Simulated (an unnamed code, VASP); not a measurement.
One calculation of SnO, two programs

```
CELL_PARAMETERS angstrom
3.81370 0.00000 0.00000
0.00000 3.81370 0.00000
0.00000 0.00000 4.88691
ATOMIC_POSITIONS crystal
Sn 0.50000 0.00000 0.76463
Sn 0.00000 0.50000 0.23537
O 0.00000 0.00000 0.00000
O 0.50000 0.50000 0.00000
```

Alike in both runs: task single point; functional r2SCAN-based global hybrid with a share of 0.15 of exact exchange; k mesh 4 × 4 × 3; occupations fermi-dirac, width 0.05 eV; no spin polarisation.

```csv
,VASP,unnamed code
version,VASP 6.6.1,unnamed code
potentials or method,"VASP PAW PBE potentials, release 64 (Sn_d, O)",unnamed-code PAW
plane-wave cutoff (eV),520,500
valence electrons in the cell,40,40
```

VASP gave:

```
gap on the k mesh at the Fermi level (eV)                     : 0.91
least direct gap on the mesh (eV)                             : 3.14
pressure (GPa)                                                : -1.5
traceless stress, the component that is largest in VASP (GPa) : 0.47
rms of the force components (eV/Å)                            : 0.096
```

Q: Which values does the unnamed code return?

A: gap on the k mesh at the Fermi level (eV): 0.88; least direct gap on the mesh (eV): 3.16; pressure (GPa): -2.0; traceless stress, the component that is largest in VASP (GPa): 0.49; rms of the force components (eV/Å): 0.160.

VASP's potentials were made for PBE, not for r2SCAN-based global hybrid. Atom by atom the forces differ by 0.064 eV/Å (rms over components).

The k mesh is coarse, so the values compare programs but aren't converged. Noted on the unnamed code's run: odd divisions of the mesh miss points on the zone boundary, where band edges often lie, so the gap on the mesh can be too wide.

Run times:

- unnamed code: 20 s of wall time on 2 threads of an Arm Neoverse V2, started by `dft run input.yaml --threads 2 --pin off --max-ram 5632MiB --backend cpu --events-out ev --progress --plain --runs-dir out`.

Each time is that of a single run on a shared host, so it is rough. A time includes anything else that the run computed. The unnamed code was a development build. These times show the scale of the cost.
